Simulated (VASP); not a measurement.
Write the native input for VASP 6.6.1 that does the following.

* Task: relaxation of cell and atoms
* Functional: PBE
* Dispersion: D3(BJ)
* Potentials or basis: VASP PAW PBE potentials, release 64 (Cd, S)
* Cutoff: 500 eV
* k mesh: 8 × 8 × 8
* Occupations: gaussian, width 0.02 eV
* Spin: no spin polarisation
* Dipole correction: no
* Further INCAR settings: ALGO = Normal; EDIFF = 1e-07; IBRION = 2; EDIFFG = -0.02; NSW = 70; ISIF = 3

The structure of CdS lies in POSCAR:

```
CdS
1.0
    0.0000000000      2.9601810180      2.9601810180
    2.9601810180      0.0000000000      2.9601810180
    2.9601810180      2.9601810180      0.0000000000
Cd S
1 1
Direct
    0.0000000000      0.0000000000      0.0000000000
    0.7500000000      0.7500000000      0.7500000000
```

One way to write it, as run:

INCAR

```
SYSTEM = CdS
  PREC = Accurate
  ENCUT = 500
  EDIFF = 1E-7
  ISMEAR = 0
  SIGMA = 0.02
  LREAL = .False.
  LASPH = .True.
  NELM = 120
  ALGO = Normal
  ISIF = 3
  LWAVE = .False.
  LCHARG = .False.
  GGA = PE
  IVDW = 12
  IBRION = 2
  NSW = 70
  EDIFFG = -0.02
  GGA_COMPAT = .False.
  NELMIN = 4
```

KPOINTS

```
Automatic mesh
0
Gamma
  8 8 8
  0 0 0
```

Potentials or basis: VASP PAW PBE potentials, release 64 (Cd, S).

Launch:

```bash
$ cat potpaw_PBE.64/Cd/POTCAR potpaw_PBE.64/S/POTCAR > POTCAR
$ mpirun -np 1 vasp_std > vasp.out
```

Results of the run:

```yaml
Relaxed_volume: 25.21 Å³/atom
Relaxed_cell: a = 4.146 Å, b = 4.146 Å, c = 4.146 Å, α = 60.00°, β = 60.00°, γ = 60.00°
Space_group_after_relaxing_to_0.1_Å: F-43m (No. 216)
Energy_gained_by_relaxing: 3.7 meV/atom
Ionic_steps: 3
Pressure_after_relaxing: 0.0 GPa
Band_gap_on_the_k_mesh: 1.11 eV
Dispersion_energy_per_atom: -0.301 eV
```

Run time: 31 s on 1 thread of Intel(R) Xeon(R) Processor (Emerald Rapids) (shared host), peak memory 0.2 GiB.
